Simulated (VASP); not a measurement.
Ti2C, 3 atoms in the cell. The typed cell holds 3 atoms: a = 5.136 Å, b = 5.193 Å, c = 5.170 Å, α = 34.74°, β = 34.73°, γ = 34.32°. 

- Program: VASP 6.6.1
- Task: single point
- Functional: PBEsol
- Potentials or basis: VASP PAW PBE potentials, release 64 (Ti_sv, C)
- Cutoff: 520 eV
- k mesh: 8 × 8 × 8
- Occupations: gaussian, width 0.1 eV
- Spin: no spin polarisation
- Dipole correction: no
- Further INCAR settings: ALGO = Normal; EDIFF = 1e-06; NBANDS = 21

Potentials or basis: VASP PAW PBE potentials, release 64 (Ti_sv, C).

Command:

```sh
$ cat potpaw_PBE.64/Ti_sv/POTCAR potpaw_PBE.64/C/POTCAR > POTCAR
$ mpirun -np 1 vasp_std > vasp.out
```

Hardware: 1 thread of Intel(R) Xeon(R) 6975P-C (Granite Rapids), on a shared host.

Task: How long does it take, and how much memory?

Result: Wall time 4.8 min on 1 thread of Intel(R) Xeon(R) 6975P-C (Granite Rapids) (shared host), peak memory 0.37 GiB. Counts: scf iterations 14, k points 260.
